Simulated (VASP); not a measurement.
# Li6ZrN (Fm-3m) in VASP: single point with PBE

Aim: the single point of Li6ZrN with PBE.

All numbers are computed with VASP 6.6.1; they aren't measurements. Logs are shortened: lines on timing, memory, paths and dates and some standing lists are left out, and cuts for length are marked.

### Step 1. The cell of the first run

It takes space group Fm-3m (No. 225, cubic). Conventional cell: a = 7.990 Å, b = 7.990 Å, c = 7.990 Å, α = 90.00°, β = 90.00°, γ = 90.00°. Within 3.7 Å of Li (site symmetry mmm) lie 8 Li at 2.82 Å and 2 Zr at 2.82 Å and 2 N at 2.82 Å. Within 3.7 Å of Zr (site symmetry m-3m) lie 12 Li at 2.82 Å. Within 3.7 Å of N (site symmetry m-3m) lie 12 Li at 2.82 Å.

### Step 2. Single point, PBE

INCAR reads:

```
SYSTEM = Li6ZrN
PREC = Accurate ; ENCUT = 750
EDIFF = 1E-6 ; ISMEAR = 0
SIGMA = 0.2 ; LREAL = .False.
LASPH = .True. ; NELM = 120
ALGO = Normal ; ISIF = 2
LWAVE = .False. ; LCHARG = .True.
GGA = PE ; LELF = .True.
LVHAR = .True. ; NBANDS = 28
GGA_COMPAT = .False.
```

KPOINTS reads:

```
Automatic mesh
0
Gamma
  4 4 4
  0 0 0
```

POSCAR reads:

```
Li6ZrN
1.0
    0.0000000000      3.9950607849      3.9950607849
    3.9950607849      0.0000000000      3.9950607849
    3.9950607849      3.9950607849      0.0000000000
Li Zr N
6 1 1
Direct
    0.5000000000      0.0000000000      0.0000000000
    0.0000000000      0.0000000000      0.5000000000
    0.0000000000      0.5000000000      0.0000000000
    0.0000000000      0.5000000000      0.5000000000
    0.5000000000      0.0000000000      0.5000000000
    0.5000000000      0.5000000000      0.0000000000
    0.0000000000      0.0000000000      0.0000000000
    0.5000000000      0.5000000000      0.5000000000
```

Potentials or basis: VASP PAW PBE potentials, release 64 (Li_sv, Zr_sv, N).

Started as:

```bash
> cat potpaw_PBE.64/Li_sv/POTCAR potpaw_PBE.64/Zr_sv/POTCAR potpaw_PBE.64/N/POTCAR > POTCAR
> mpirun -np 1 vasp_std > vasp.out
```

OUTCAR:

```text
SYSTEM = Li6ZrN
   PREC = Accurate
   ENCUT = 750
   EDIFF = 1E-6
   ISMEAR = 0
   LREAL = .False.
   LASPH = .True.
   NELM = 120
   ISIF = 2
   GGA = PE

 ion  position               nearest neighbor table
   1  0.500  0.000  0.000-   7 2.82   7 2.82
   2  0.000  0.000  0.500-   7 2.82   7 2.82
   3  0.000  0.500  0.000-   7 2.82   7 2.82
   4  0.000  0.500  0.500-   7 2.82   7 2.82
   5  0.500  0.000  0.500-   7 2.82   7 2.82
   6  0.500  0.500  0.000-   7 2.82   7 2.82
   7  0.000  0.000  0.000-   1 2.82   2 2.82   3 2.82   2 2.82   4 2.82   5 2.82   3 2.82   4 2.82
                             6 2.82   1 2.82   5 2.82   6 2.82
   8  0.500  0.500  0.500-

  LATTYP: Found a face centered cubic cell.
 ALAT       =     7.9901215698

  Lattice vectors:

 A1 = (   0.0000000000,   3.9950607849,   3.9950607849)
 A2 = (   3.9950607849,   0.0000000000,   3.9950607849)
 A3 = (   3.9950607849,   3.9950607849,   0.0000000000)

Analysis of symmetry for initial positions (statically):
=====================================================================
 Subroutine PRICEL returns:
 Original cell was already a primitive cell.

 Routine SETGRP: Setting up the symmetry group for a
 face centered cubic supercell.

 Subroutine GETGRP returns: Found 48 space group operations
 (whereof 48 operations were pure point group operations)
 out of a pool of 48 trial point group operations.

The static configuration has the point symmetry O_h .

Analysis of symmetry for dynamics (positions and initial velocities):
=====================================================================
 Subroutine PRICEL returns:
 Original cell was already a primitive cell.

 Routine SETGRP: Setting up the symmetry group for a
 face centered cubic supercell.

 Subroutine GETGRP returns: Found 48 space group operations
 (whereof 48 operations were pure point group operations)
 out of a pool of 48 trial point group operations.

The dynamic configuration has the point symmetry O_h .

 Subroutine INISYM returns: Found 48 space group operations
 (whereof 48 operations are pure point group operations),
 and found     1 'primitive' translations

----------------------------------------------------------------------------------------

                                     Primitive cell

  volume of cell :     127.5264

  direct lattice vectors                    reciprocal lattice vectors
     0.000000000  3.995060785  3.995060785    -0.125154541  0.125154541  0.125154541
     3.995060785  0.000000000  3.995060785     0.125154541 -0.125154541  0.125154541
     3.995060785  3.995060785  0.000000000     0.125154541  0.125154541 -0.125154541

  length of vectors
     5.649869145  5.649869145  5.649869145     0.216774024  0.216774024  0.216774024

  position of ions in fractional coordinates (direct lattice)
     0.500000000  0.000000000  0.000000000
     0.000000000  0.000000000  0.500000000
     0.000000000  0.500000000  0.000000000
     0.000000000  0.500000000  0.500000000
     0.500000000  0.000000000  0.500000000
     0.500000000  0.500000000  0.000000000
     0.000000000  0.000000000  0.000000000
     0.500000000  0.500000000  0.500000000

  ion indices of the primitive-cell ions
   primitive index   ion index
                 1           1
                 2           2
                 3           3
                 4           4
                 5           5
                 6           6
                 7           7
                 8           8

----------------------------------------------------------------------------------------

 KPOINTS: Automatic mesh

Automatic generation of k-mesh.
 Grid dimensions read from file:
 generate k-points for:    4    4    4

 Generating k-lattice:

  Cartesian coordinates                     Fractional coordinates (reciprocal lattice)
    -0.031288635  0.031288635  0.031288635     0.250000000  0.000000000  0.000000000
     0.031288635 -0.031288635  0.031288635     0.000000000  0.250000000  0.000000000
     0.031288635  0.031288635 -0.031288635     0.000000000  0.000000000  0.250000000

  Length of vectors
     0.054193506  0.054193506  0.054193506

  Shift w.r.t. Gamma in fractional coordinates (k-lattice)
     0.000000000  0.000000000  0.000000000

 Subroutine IBZKPT returns following result:
 ===========================================

 Found      8 irreducible k-points:

 Following reciprocal coordinates:
            Coordinates               Weight
  0.000000  0.000000  0.000000      1.000000
  0.250000  0.000000  0.000000      8.000000
  0.500000  0.000000  0.000000      4.000000
  0.250000  0.250000  0.000000      6.000000
  0.500000  0.250000  0.000000     24.000000
 -0.250000  0.250000  0.000000     12.000000
  0.500000  0.500000  0.000000      3.000000
 -0.250000  0.500000  0.250000      6.000000
   k-points           NKPTS =      8   k-points in BZ     NKDIM =      8   number of bands    NBANDS=     28
   number of dos      NEDOS =    301   number of ions     NIONS =      8
   total plane-waves  NPLWV = 125000
   dimension x,y,z NGX =    50 NGY =   50 NGZ =   50
   dimension x,y,z NGXF=   100 NGYF=  100 NGZF=  100
   ions per type =               6   1   1
   NGX,Y,Z   is equivalent  to a cutoff of  14.71, 14.71, 14.71 a.u.
   NGXF,Y,Z  is equivalent  to a cutoff of  29.42, 29.42, 29.42 a.u.
 SYSTEM =  Li6ZrN
   PREC   = accura    normal or accurate (medium, high low for compatibility)
   ISTART =      0    job   : 0-new  1-cont  2-samecut
   ICHARG =      2    charge: 1-file 2-atom 10-const
   ISPIN  =      1    spin polarized calculation?
   LNONCOLLINEAR =      F non collinear calculations
   LSORBIT =      F    spin-orbit coupling
   LASPH  =      T    aspherical Exc in radial PAW
   ENCUT  =  750.0 eV  55.12 Ry    7.42 a.u.  12.62 12.62 12.62*2*pi/ulx,y,z
   NELM   =    120;   NELMIN=  2; NELMDL= -5     # of ELM steps
   EDIFF  = 0.1E-05   stopping-criterion for ELM
   LREAL  =      F    real-space projection
[... 7 lines left out ...]
   TEBEG  =    0.0;   TEEND  =   0.0 temperature during run
   PSTRESS=    0.0 pullay stress
   NELECT =      35.0000    total number of electrons
   NUPDOWN=      -1.0000    fix difference up-down
   EMIN   =  10.00;   EMAX   =-10.00  energy-range for DOS
   EFERMI =   0.00;   METHOD = LEGACY
   ISMEAR =     0;   SIGMA  =   0.20  broadening in eV -4-tet -1-fermi 0-gaus
   EFERMI_NEDOS =   21; number of points for ismear=-14 and -15
   IALGO  =     38    algorithm
   IMIX   =      4    mixing-type and parameters
     AMIX     =   0.40;   BMIX     =  1.00
     AMIX_MAG =   1.60;   BMIX_MAG =  1.00
  volume/ion in A,a.u.               =      15.94       107.57
  Fermi-wavevector in a.u.,A,eV,Ry     =   1.063892  2.010464 15.399968  1.131866
  Thomas-Fermi vector in A             =   2.199392
   LORBIT       =      0    0 simple, 1 ext, 2 COOP (PROOUT), +10 PAW based schemes
   GGA     = PE    functional components
   LHFCALC =     F    Hartree Fock is set to
   AEXX    =    0.0000 exact exchange contribution
   IVDW    =     0    specifies the selected vdW correction
   LEPSILON=     F    determine dielectric tensor
   LRPA    =     F    only Hartree local field effects (RPA)
 non-spin polarized calculation
 Gauss-broadening in eV      SIGMA  =   0.20
  energy-cutoff  :      750.00
  volume of cell :      127.53
 maximum number of plane-waves:      5982
   NGX = 25   NGY = 25   NGZ = 25

 number of electron      35.0000012 magnetization

 Free energy of the ion-electron system (eV)
  ---------------------------------------------------
  ext. energy  EPLUGINS =         0.00000000
  ---------------------------------------------------
  free energy    TOTEN  =       -22.69003900 eV

  energy without entropy =      -22.48601751  energy(sigma->0) =      -22.58802825

 E-fermi :   2.6183     XC(G=0):  -8.5395

 val. band max:        2.5843893810   @ k =   0.0000   0.0000   0.0000
 cond. band min:       2.6312841262   @ k =   0.5000   0.2500   0.0000
 fundamental gap:      0.0468947452
 Fermi energy:         2.6182749268

 k-point     1 :       0.0000    0.0000    0.0000
  band No.  band energies     occupation
      1     -46.4424      2.00000
      2     -43.3443      2.00000
      3     -43.3153      2.00000
      4     -43.3153      2.00000
      5     -43.3153      2.00000
      6     -43.3009      2.00000
[... 20 lines left out ...]
     27       7.6260      0.00000
     28       8.1085      0.00000

 k-point     2 :       0.2500    0.0000    0.0000
  band No.  band energies     occupation
      1     -46.4421      2.00000
      2     -43.3404      2.00000
      3     -43.3198      2.00000
      4     -43.3132      2.00000
      5     -43.3132      2.00000
      6     -43.3030      2.00000
[... 20 lines left out ...]
     27       7.9231      0.00000
     28       9.0244      0.00000

 k-point     3 :       0.5000    0.0000    0.0000
  band No.  band energies     occupation
      1     -46.4418      2.00000
      2     -43.3308      2.00000
      3     -43.3298      2.00000
      4     -43.3081      2.00000
      5     -43.3081      2.00000
      6     -43.3081      2.00000
[... 20 lines left out ...]
     27       8.3074      0.00000
     28       8.7757      0.00000

 k-point     4 :       0.2500    0.2500    0.0000
  band No.  band energies     occupation
      1     -46.4420      2.00000
      2     -43.3392      2.00000
      3     -43.3154      2.00000
      4     -43.3154      2.00000
      5     -43.3154      2.00000
      6     -43.3065      2.00000
[... 20 lines left out ...]
     27       7.7689      0.00000
     28       9.1880      0.00000

 k-point     5 :       0.5000    0.2500    0.0000
  band No.  band energies     occupation
      1     -46.4417      2.00000
      2     -43.3318      2.00000
      3     -43.3242      2.00000
      4     -43.3134      2.00000
      5     -43.3121      2.00000
      6     -43.3090      2.00000
[... 20 lines left out ...]
     27       8.2724      0.00000
     28       8.6361      0.00000

 k-point     6 :      -0.2500    0.2500    0.0000
  band No.  band energies     occupation
      1     -46.4418      2.00000
      2     -43.3344      2.00000
      3     -43.3231      2.00000
      4     -43.3154      2.00000
      5     -43.3082      2.00000
      6     -43.3079      2.00000
[... 20 lines left out ...]
     27       8.4750      0.00000
     28       8.7080      0.00000

 k-point     7 :       0.5000    0.5000    0.0000
  band No.  band energies     occupation
      1     -46.4416      2.00000
      2     -43.3309      2.00000
      3     -43.3156      2.00000
      4     -43.3156      2.00000
      5     -43.3155      2.00000
      6     -43.3152      2.00000
[... 20 lines left out ...]
     27       8.0922      0.00000
     28       8.8739      0.00000

 k-point     8 :      -0.2500    0.5000    0.2500
  band No.  band energies     occupation
      1     -46.4416      2.00000
      2     -43.3264      2.00000
      3     -43.3264      2.00000
      4     -43.3157      2.00000
      5     -43.3150      2.00000
      6     -43.3049      2.00000
[... 20 lines left out ...]
     27       8.0358      0.00000
     28       9.1593      0.00000

------------------------ aborting loop because EDIFF is reached ----------------------------------------

  FORCE on cell =-STRESS in cart. coord.  units (eV):
  Direction    XX          YY          ZZ          XY          YZ          ZX
  --------------------------------------------------------------------------------------
  -------------------------------------------------------------------------------------
  Total        0.3800473      0.3800473      0.3800473      0.0000000      0.0000000      0.0000000
  in kB        4.7747218      4.7747218      4.7747218      0.0000000      0.0000000      0.0000000
  external PRESSURE =       4.7747218 kB  Pullay stress =       0.0000000 kB

 VOLUME and BASIS-vectors are now :
 -----------------------------------------------------------------------------
  energy-cutoff  :      750.00
  volume of cell :      127.53
      direct lattice vectors                 reciprocal lattice vectors
     0.000000000  3.995060785  3.995060785    -0.125154541  0.125154541  0.125154541
     3.995060785  0.000000000  3.995060785     0.125154541 -0.125154541  0.125154541
     3.995060785  3.995060785  0.000000000     0.125154541  0.125154541 -0.125154541

 POSITION                                       TOTAL-FORCE (eV/Angst)
 -----------------------------------------------------------------------------------
      0.00000      1.99753      1.99753         0.000000     -0.000000      0.000000
      1.99753      1.99753      0.00000         0.000000     -0.000000     -0.000000
      1.99753      0.00000      1.99753        -0.000000     -0.000000      0.000000
      3.99506      1.99753      1.99753        -0.000000      0.000000      0.000000
      1.99753      3.99506      1.99753        -0.000000      0.000000      0.000000
      1.99753      1.99753      3.99506        -0.000000     -0.000000      0.000000
      0.00000      0.00000      0.00000        -0.000000     -0.000000      0.000000
      3.99506      3.99506      3.99506        -0.000000      0.000000     -0.000000
 -----------------------------------------------------------------------------------
    total drift:                                0.000000     -0.000000      0.000000

  FREE ENERGIE OF THE ION-ELECTRON SYSTEM (eV)
  ---------------------------------------------------
  free  energy   TOTEN  =       -22.6900389969 eV

  energy  without entropy=      -22.4860175080  energy(sigma->0) =      -22.58802825
```

Wall time 69 s (1 thread of Intel Xeon (Emerald Rapids), shared host); peak memory 0.36 GiB.

What came out:

```yaml
Free_energy: -22.6900 eV
Pressure: 0.5 GPa
Band_gap_on_the_k_mesh: zero (an odd number of electrons rules out a gap without spin polarisation)
```

Levels at points of the mesh, in eV from the Fermi level:
```csv
k point,band 12,band 13,band 14,band 15,band 16,band 17,band 18,band 19,band 20,band 21
"(0.00, 0.00, 0.00)",-3.16,-1.67,-1.67,-1.67,-0.03,0.09,0.09,0.09,0.56,0.56
"(0.50, 0.00, 0.00)",-3.34,-1.86,-1.86,-1.18,-0.92,0.08,0.08,0.13,1.07,1.07
"(0.50, 0.50, 0.00)",-2.52,-2.19,-1.76,-1.76,-1.49,-0.22,-0.05,-0.05,0.36,0.73
```

The gap in the log of VASP goes by the Fermi energy; the results here count the filled bands.